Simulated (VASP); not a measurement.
# KCl3 in VASP: single point with PBE

Aim: the single point of KCl3 with PBE.

Program: VASP 6.6.1. These are calculated values, not measurements. Logs are shortened: lines on timing, memory, paths and dates and some standing lists are left out, and cuts for length are marked.

**1. The cell of the first run**

The typed cell holds 8 atoms: a = 7.638 Å, b = 7.638 Å, c = 4.335 Å, α = 90.00°, β = 90.00°, γ = 60.00°.

**2. Single point, PBE**

The input, INCAR:

```
SYSTEM = KCl3
ALGO     = Normal         ! electronic algorithm
EDIFF    = 1E-6           ! SCF threshold, eV
ENCUT    = 500            ! plane-wave cutoff, eV
GGA      = PE             ! functional
GGA_COMPAT= .FALSE.      
ISIF     = 2              ! what is computed and relaxed
ISMEAR   = -1             ! smearing method
LASPH    = .TRUE.         ! aspherical terms in the spheres
LCHARG   = .TRUE.         ! write CHGCAR
LELF     = .TRUE.         ! ELF
LREAL    = .FALSE.        ! projectors in reciprocal space
LVHAR    = .TRUE.       
LWAVE    = .FALSE.        ! write WAVECAR
NBANDS   = 40             ! bands
NELM     = 120            ! most SCF steps
PREC     = Accurate       ! precision mode
SIGMA    = 0.1            ! smearing width, eV
```

The input, KPOINTS:

```
k-points
0
G
  3 3 4
  0 0 0
```

The input, POSCAR:

```
KCl3
1.0
    3.8188760000      6.6144850000      0.0000000000
   -3.8188760000      6.6144850000      0.0000000000
    0.0000000000      0.0000000000      4.3345120000
K Cl
2 6
Direct
    0.3333000000      0.3334000000      0.2500000000
    0.6666000000      0.6667000000      0.7500000000
    0.3882000000      0.9136000000      0.2500000000
    0.0864000000      0.3018000000      0.7500000000
    0.6982000000      0.3882000000      0.2500000000
    0.6118000000      0.0864000000      0.7500000000
    0.9136000000      0.6982000000      0.2500000000
    0.3018000000      0.6118000000      0.7500000000
```

Potentials or basis: VASP PAW PBE potentials, release 64 (K_sv, Cl).

Started as:

```bash
> cat potpaw_PBE.64/K_sv/POTCAR potpaw_PBE.64/Cl/POTCAR > POTCAR
> mpirun -np 1 vasp_std > vasp.out
```

OUTCAR:

```text
SYSTEM = KCl3
   EDIFF = 1E-6
   ENCUT = 500
   GGA = PE
   ISIF = 2
   ISMEAR = -1
   LASPH = .TRUE.
   LREAL = .FALSE.
   NELM = 120
   PREC = Accurate

 ion  position               nearest neighbor table
   1  0.333  0.333  0.250-   8 2.96   8 2.96   4 2.96   4 2.96   6 2.96   6 2.96   7 3.02   5 3.02
                             3 3.02
   2  0.667  0.667  0.750-   3 2.96   3 2.96   5 2.96   5 2.96   7 2.96   7 2.96   8 3.02   6 3.02
                             4 3.02
   3  0.388  0.914  0.250-   2 2.96   2 2.96   1 3.02
   4  0.086  0.302  0.750-   1 2.96   1 2.96   2 3.02
   5  0.698  0.388  0.250-   2 2.96   2 2.96   1 3.02
   6  0.612  0.086  0.750-   1 2.96   1 2.96   2 3.02
   7  0.914  0.698  0.250-   2 2.96   2 2.96   1 3.02
   8  0.302  0.612  0.750-   1 2.96   1 2.96   2 3.02

  LATTYP: Found a hexagonal cell.
 ALAT       =     7.6377500430
 C/A-ratio  =     0.5675116331

  Lattice vectors:

 A1 = (   3.8188760000,  -6.6144850000,   0.0000000000)
 A2 = (   3.8188760000,   6.6144850000,   0.0000000000)
 A3 = (   0.0000000000,   0.0000000000,   4.3345120000)

Analysis of symmetry for initial positions (statically):
=====================================================================
 Subroutine PRICEL returns:
 Original cell was already a primitive cell.

 Routine SETGRP: Setting up the symmetry group for a
 hexagonal supercell.

 Subroutine GETGRP returns: Found  2 space group operations
 (whereof  1 operations were pure point group operations)
 out of a pool of 24 trial point group operations.

The static configuration has the point symmetry C_1 .
 The point group associated with its full space group is C_1h.

Analysis of symmetry for dynamics (positions and initial velocities):
=====================================================================
 Subroutine PRICEL returns:
 Original cell was already a primitive cell.

 Routine SETGRP: Setting up the symmetry group for a
 hexagonal supercell.

 Subroutine GETGRP returns: Found  2 space group operations
 (whereof  1 operations were pure point group operations)
 out of a pool of 24 trial point group operations.

The dynamic configuration has the point symmetry C_1 .
 The point group associated with its full space group is C_1h.

 Subroutine INISYM returns: Found  2 space group operations
 (whereof  1 operations are pure point group operations),
 and found     1 'primitive' translations

[... 101 lines left out ...]
   NFREE  =      0    steps in history (QN), initial steepest desc. (CG)
   ISIF   =      2    stress and relaxation
   ISYM   =      2    0-nonsym 1-usesym 2-fastsym
   POTIM  = 0.5000    time-step for ionic-motion
   TEBEG  =    0.0;   TEEND  =   0.0 temperature during run
   PSTRESS=    0.0 pullay stress
   NELECT =      60.0000    total number of electrons
   NUPDOWN=      -1.0000    fix difference up-down
   EMIN   =  10.00;   EMAX   =-10.00  energy-range for DOS
   EFERMI =   0.00;   METHOD = LEGACY
   ISMEAR =    -1;   SIGMA  =   0.10  broadening in eV -4-tet -1-fermi 0-gaus
   EFERMI_NEDOS =   21; number of points for ismear=-14 and -15
   IALGO  =     38    algorithm
   IMIX   =      4    mixing-type and parameters
     AMIX     =   0.40;   BMIX     =  1.00
     AMIX_MAG =   1.60;   BMIX_MAG =  1.00
  volume/ion in A,a.u.               =      27.37       184.72
  Fermi-wavevector in a.u.,A,eV,Ry     =   1.063305  2.009356 15.382994  1.130618
  Thomas-Fermi vector in A             =   2.198786
   LORBIT       =      0    0 simple, 1 ext, 2 COOP (PROOUT), +10 PAW based schemes
   GGA     = PE    functional components
   LHFCALC =     F    Hartree Fock is set to
   AEXX    =    0.0000 exact exchange contribution
   IVDW    =     0    specifies the selected vdW correction
   LEPSILON=     F    determine dielectric tensor
   LRPA    =     F    only Hartree local field effects (RPA)
 non-spin polarized calculation
  energy-cutoff  :      500.00
  volume of cell :      218.98
 maximum number of plane-waves:      5584
   NGX = 27   NGY = 27   NGZ = 15

 number of electron      60.0000010 magnetization

 Free energy of the ion-electron system (eV)
  ---------------------------------------------------
  ext. energy  EPLUGINS =         0.00000000
  ---------------------------------------------------
  free energy    TOTEN  =       -16.42532033 eV

  energy without entropy =      -15.86116958  energy(sigma->0) =      -16.14324496

 E-fermi :  -1.2242     XC(G=0):  -8.1205

 val. band max:       -1.2273900902   @ k =   0.0000   0.3333   0.2500
 cond. band min:      -1.1917041294   @ k =  -0.3333   0.3333   0.5000
 fundamental gap:      0.0356859607
 Fermi energy:        -1.2242355064

 k-point     1 :       0.0000    0.0000    0.0000
  band No.  band energies     occupation
      1     -27.8876      2.00000
      2     -27.8810      2.00000
      3     -14.6330      2.00000
      4     -14.2625      2.00000
      5     -14.2625      2.00000
      6     -14.1049      2.00000
[... 634 lines left out ...]
     39       9.3110      0.00000
     40       9.3110      0.00000

------------------------ aborting loop because EDIFF is reached ----------------------------------------

  FORCE on cell =-STRESS in cart. coord.  units (eV):
  Direction    XX          YY          ZZ          XY          YZ          ZX
  --------------------------------------------------------------------------------------
  -------------------------------------------------------------------------------------
  Total        4.0041355      4.0058718      5.3866771      0.0007144      0.0000000      0.0000000
  in kB       29.2966221     29.3093256     39.4121137      0.0052272      0.0000000      0.0000000
  external PRESSURE =      32.6726871 kB  Pullay stress =       0.0000000 kB

 VOLUME and BASIS-vectors are now :
 -----------------------------------------------------------------------------
  energy-cutoff  :      500.00
  volume of cell :      218.98
      direct lattice vectors                 reciprocal lattice vectors
     3.818876000  6.614485000  0.000000000     0.130928577  0.075591675  0.000000000
    -3.818876000  6.614485000  0.000000000    -0.130928577  0.075591675  0.000000000
     0.000000000  0.000000000  4.334512000     0.000000000  0.000000000  0.230706479

 POSITION                                       TOTAL-FORCE (eV/Angst)
 -----------------------------------------------------------------------------------
     -0.00038      4.40988      1.08363         0.001519     -0.001070      0.000000
     -0.00038      8.81909      3.25088         0.001392      0.000979      0.000000
     -2.00644      8.61074      1.08363        -0.346465     -0.190766      0.000000
     -0.82259      2.56774      3.25088        -0.007469     -0.394851      0.000000
      1.18385      7.18598      1.08363         0.338534     -0.203310      0.000000
      2.00644      4.61823      3.25088         0.344846      0.191152      0.000000
      0.82259     10.66123      1.08363         0.006558      0.394211      0.000000
     -1.18385      6.04299      3.25088        -0.338914      0.203656      0.000000
 -----------------------------------------------------------------------------------
    total drift:                                0.000094     -0.000262     -0.000000

  FREE ENERGIE OF THE ION-ELECTRON SYSTEM (eV)
  ---------------------------------------------------
  free  energy   TOTEN  =       -16.4253203287 eV

  energy  without entropy=      -15.8611695817  energy(sigma->0) =      -16.14324496
```

OSZICAR:

```text
N       E                     dE             d eps       ncg     rms          rms(c)
DAV:   1     0.459606818295E+03    0.45961E+03   -0.26652E+04  1200   0.128E+03
DAV:   2     0.202809710132E+02   -0.43933E+03   -0.43267E+03  1616   0.308E+02
DAV:   3    -0.154792733442E+02   -0.35760E+02   -0.35395E+02  1680   0.845E+01
DAV:   4    -0.164880374999E+02   -0.10088E+01   -0.10059E+01  1816   0.143E+01
DAV:   5    -0.165635950763E+02   -0.75558E-01   -0.75542E-01  1888   0.215E+00    0.865E+00
DAV:   6    -0.164282212291E+02    0.13537E+00   -0.28094E-01  1440   0.202E+00    0.497E+00
DAV:   7    -0.164240837631E+02    0.41375E-02   -0.24383E-01  1440   0.187E+00    0.848E-01
DAV:   8    -0.164317623555E+02   -0.76786E-02   -0.80237E-02  1440   0.825E-01    0.724E-01
DAV:   9    -0.164248605613E+02    0.69018E-02   -0.59694E-02  1456   0.473E-01    0.256E-01
DAV:  10    -0.164254554204E+02   -0.59486E-03   -0.52867E-03  1440   0.205E-01    0.170E-01
DAV:  11    -0.164251724252E+02    0.28300E-03   -0.34233E-03  1608   0.129E-01    0.804E-02
DAV:  12    -0.164252799017E+02   -0.10748E-03   -0.62095E-04  1440   0.799E-02    0.452E-02
DAV:  13    -0.164253029702E+02   -0.23068E-04   -0.31317E-04  1488   0.506E-02    0.341E-02
DAV:  14    -0.164253167341E+02   -0.13764E-04   -0.21623E-04  1504   0.352E-02    0.287E-02
DAV:  15    -0.164253166744E+02    0.59688E-07   -0.67056E-05  1488   0.259E-02    0.132E-02
DAV:  16    -0.164253206997E+02   -0.40253E-05   -0.22747E-05  1416   0.175E-02    0.825E-03
DAV:  17    -0.164253203018E+02    0.39793E-06   -0.10246E-05   976   0.810E-03    0.482E-03
DAV:  18    -0.164253203287E+02   -0.26978E-07   -0.15997E-06   944   0.462E-03
   1 F= -.16425320E+02 E0= -.16143245E+02  d E =-.564151E+00
```

Wall time 2.5 min (1 thread of Intel Xeon 8481C, shared host); peak memory 0.35 GiB.

What came out:

```
Free energy            : -16.4253 eV
Pressure               : 3.3 GPa
Largest force          : 0.396 eV/Å
Band gap on the k mesh : zero (bands 30 and 31 overlap by 0.18 eV)
```

Forces on the atoms (eV/Å):
```
K    0.002 -0.001  0.000
K    0.001  0.001  0.000
Cl  -0.346 -0.191  0.000
Cl  -0.007 -0.395  0.000
Cl   0.339 -0.203  0.000
Cl   0.345  0.191  0.000
Cl   0.007  0.394  0.000
Cl  -0.339  0.204  0.000
```

Stress tensor (GPa, compression positive):
```
2.93 0.00 0.00
0.00 2.93 0.00
0.00 0.00 3.94
```

Caveat: the k points lie up to 0.36 Å⁻¹ apart.

The gap in the log of VASP goes by the Fermi energy; the results here count the filled bands.